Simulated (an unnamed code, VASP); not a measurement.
C in VASP and in the unnamed code

```
C
1.0
     0.00000    1.77942    1.65522
     1.77942    0.00000    1.65522
     1.77942    1.77942    0.00000
C
2
Direct
  0.50000 0.50000 0.50000
  0.75000 0.75000 0.75000
```

Alike in both runs: task single point; functional LDA; k mesh 12 × 12 × 12; occupations gaussian, width 0.05 eV; no spin polarisation.

|  | VASP | unnamed code |
| --- | --- | --- |
| version | VASP 6.6.1 | unnamed code |
| potentials or method | VASP PAW LDA potentials, release 64 (C_h), cutoff 910 eV | scalar-relativistic, plane waves, PAW |
| valence electrons in the cell | 8 | 8 |

```csv
,VASP,unnamed code,unnamed code less VASP
gap on the k mesh at the Fermi level (eV),2.44,2.45,+0.010
least direct gap on the mesh (eV),4.50,4.50,-0.003
```

LDA's correlation is that of Perdew and Zunger in VASP and of Perdew and Wang (1992) in the unnamed code.

Noted on VASP's run: the cutoff is short for stress, so the pressure is rough.

How long it took:

|  | VASP | unnamed code |
| --- | --- | --- |
| wall time | not given | 1.6 s |
| run on | 1 core | 1 thread |
| processor | Intel Xeon Platinum 8559C (Emerald Rapids) | Arm Neoverse V2 |
| launch command | `mpirun -np 1 vasp_std > vasp.out` | `dft run input.yaml --threads 1 --pin off --max-ram 2048MiB --backend cpu --events-out ev --progress --plain --runs-dir out` |

Each time is that of a single run on a shared host, so it is rough. A run may also have computed things that aren't shown. The unnamed code was a development build. These times show the scale of the cost.
